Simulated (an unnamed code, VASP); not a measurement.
# One calculation of NbTe3, two programs

```xyz
8
Lattice="9.7064 0.0000 0.0000 -4.8532 8.4060 0.0000 0.0000 0.0000 3.4209" Properties=species:S:1:pos:R:3 pbc="T T T"
Nb    0.0000    5.6040    0.8552
Nb    4.8532    2.8020    2.5656
Te    4.8532    4.9855    0.8552
Te   -1.8909    6.6957    2.5656
Te    2.9623    1.7103    0.8552
Te    0.0000    3.4205    2.5656
Te    6.7441    1.7103    0.8552
Te    1.8909    6.6957    2.5656
```

Alike in both runs: functional PBE; k mesh 3 × 3 × 4; occupations gaussian, width 0.1 eV; no spin polarisation.

The unnamed code relaxed the structure, and its values are those at the end. VASP's run is a single point on that final structure, the one shown.

|  | VASP | unnamed code |
| --- | --- | --- |
| version | VASP 6.6.1 | unnamed code |
| potentials or method | VASP PAW PBE potentials, release 64 (Nb_sv, Te) | scalar-relativistic, plane waves, PAW |
| plane-wave cutoff (eV) | 520 | 420 |
| valence electrons in the cell | 62 | 122 |

The unnamed code gave:

- gap on the k mesh at the Fermi level (eV): none
- pressure (GPa): 0.1
- rms of the force components (eV/Å): 0.001

What did VASP give for the same quantities?

gap on the k mesh at the Fermi level (eV): none; pressure (GPa): 0.0; rms of the force components (eV/Å): 0.005.

A gap of «none» marks a metal or a gap that the smearing closes. The functional is the same, so the differences come from potentials, cutoffs and numerics. VASP's potentials hold 62 valence electrons a cell and the unnamed code's 122, so a difference there can come from the potentials and not from the codes.

The k mesh is coarse, so the values compare programs but aren't converged. Spin-orbit coupling is off throughout.

Cost of the runs:

- unnamed code: 5.2 min of wall time on 1 thread of an AMD EPYC 7R43 (Zen 3), started by `dft run input.yaml --threads 1 --pin off --max-ram 2560MiB --backend cpu --events-out ev --progress --plain --runs-dir out`.

Each time is that of a single run on a shared host, so it is rough. The unnamed code's time covers its whole relaxation, of 19 steps. The unnamed code was a development build. These times show the scale of the cost.
